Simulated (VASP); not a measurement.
Input of a VASP 6.6.1 run:

INCAR

```
  PREC = Accurate
  ENCUT = 600
  EDIFF = 1E-7
  ISMEAR = 0
  SIGMA = 0.1
  LREAL = False
  LASPH = True
  NELM = 120
  ALGO = Normal
  ISIF = 3
  LWAVE = False
  LCHARG = False
  GGA = PE
  IVDW = 12
  IBRION = 2
  NSW = 90
  EDIFFG = -0.04
  GGA_COMPAT = False
  NELMIN = 4
```

Contents of KPOINTS:

```
Automatic mesh
0
Gamma
  6 6 4
```

POSCAR

```
BC
1.0
    2.7378281700      0.0000000000      0.0000000000
   -1.3689140900      2.3710287500      0.0000000000
    0.0000000000      0.0000000000      7.1400000000
B C
2 2
Direct
    0.0000000000      0.0000000000      0.7500000000
    0.0000000000      0.0000000000      0.2500000000
    0.3333333300      0.6666666700      0.7500000000
    0.6666666700      0.3333333300      0.2500000000
```

Potentials or basis: VASP PAW PBE potentials, release 64 (B, C).

Run with:

```sh
$ cat potpaw_PBE.64/B/POTCAR potpaw_PBE.64/C/POTCAR > POTCAR
$ mpirun -np 1 vasp_std > vasp.out
```

Question: What does it give for the dispersion energy per atom?

Answer: -0.199 eV.

Question: What does it give for the band gap on the k mesh?

Answer: Zero (bands 7 and 8 overlap by 2.99 eV).

Question: Predict the relaxed cell.

Answer: a = 2.700 Å, b = 2.700 Å, c = 5.074 Å, α = 90.00°, β = 90.00°, γ = 120.00°.

Question: What does it give for the space group after relaxing (to 0.1 Å)?

Answer: P6_3/mmc (No. 194).

Final structure:
```cif
data_structure
_symmetry_space_group_name_H-M 'P 1'
_symmetry_Int_Tables_number 1
_cell_length_a 2.6997
_cell_length_b 2.6997
_cell_length_c 5.0742
_cell_angle_alpha 90.000
_cell_angle_beta 90.000
_cell_angle_gamma 120.000
_cell_volume 32.03
loop_
_atom_site_label
_atom_site_type_symbol
_atom_site_fract_x
_atom_site_fract_y
_atom_site_fract_z
_atom_site_occupancy
B1 B 0.00000 0.00000 0.75000 1
B2 B 0.00000 0.00000 0.25000 1
C1 C 0.33333 0.66667 0.75000 1
C2 C 0.66667 0.33333 0.25000 1
```

Caveat: the k points lie up to 0.45 Å⁻¹ apart in the final cell, too coarse for converged energies and pressures of a metal.

The PBE+D3(BJ) cell relaxation behind this (4 atoms in its input) took 2.4 min of wall time on one MPI rank of Intel Xeon (Emerald Rapids). The host was shared, so the time is rough.
